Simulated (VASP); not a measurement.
**Ir: single point with LDA**

The system is Ir.

```
Ir
1.0
     2.57900    0.00000    0.00000
    -1.28950    2.23348    0.00000
     0.00000    0.00000    4.24000
Ir
2
Direct
  0.66667 0.33333 0.75000
  0.33333 0.66667 0.25000
```

This isn't the form of Ir at room conditions, which is fcc.

* Program: VASP 6.6.1
* Task: single point
* Functional: LDA
* Potentials or basis: VASP PAW LDA potentials, release 64 (Ir)
* Cutoff: 520 eV
* k mesh: 18 × 18 × 10
* Occupations: gaussian, width 0.15 eV
* Spin: no spin polarisation

| Property | Result |
| --- | --- |
| Pressure | 76.5 GPa |
| Band gap on the k mesh | zero (bands 9 and 10 overlap by 4.38 eV) |

Stress tensor (GPa, compression positive):
```
79.19  0.00  0.00
 0.00 79.19  0.00
 0.00  0.00 71.06
```

Levels at points of the mesh, in eV from the Fermi level:
```csv
k point,band 5,band 6,band 7,band 8,band 9,band 10,band 11,band 12,band 13,band 14
"(0.00, 0.00, 0.00)",-4.87,-4.06,-4.06,-2.86,-2.86,-1.28,0.36,0.36,8.41,13.98
"(0.50, 0.00, 0.00)",-4.55,-4.09,-3.82,1.09,1.24,1.60,3.70,5.37,9.34,11.45
"(0.00, 0.00, 0.50)",-4.97,-4.97,-4.97,-4.97,-0.56,-0.56,-0.56,-0.56,13.57,13.57
"(0.50, 0.00, 0.50)",-2.65,-2.65,-1.25,-1.25,1.38,1.38,2.41,2.41,9.26,9.26
```

It took 110 s on 1 thread of Intel Xeon 8481C (shared host), peak memory 0.19 GiB.

Caveat: the stress differs along the axes, from 71 to 79 GPa; spin-orbit coupling is left out, which moves the levels of the heavy elements.
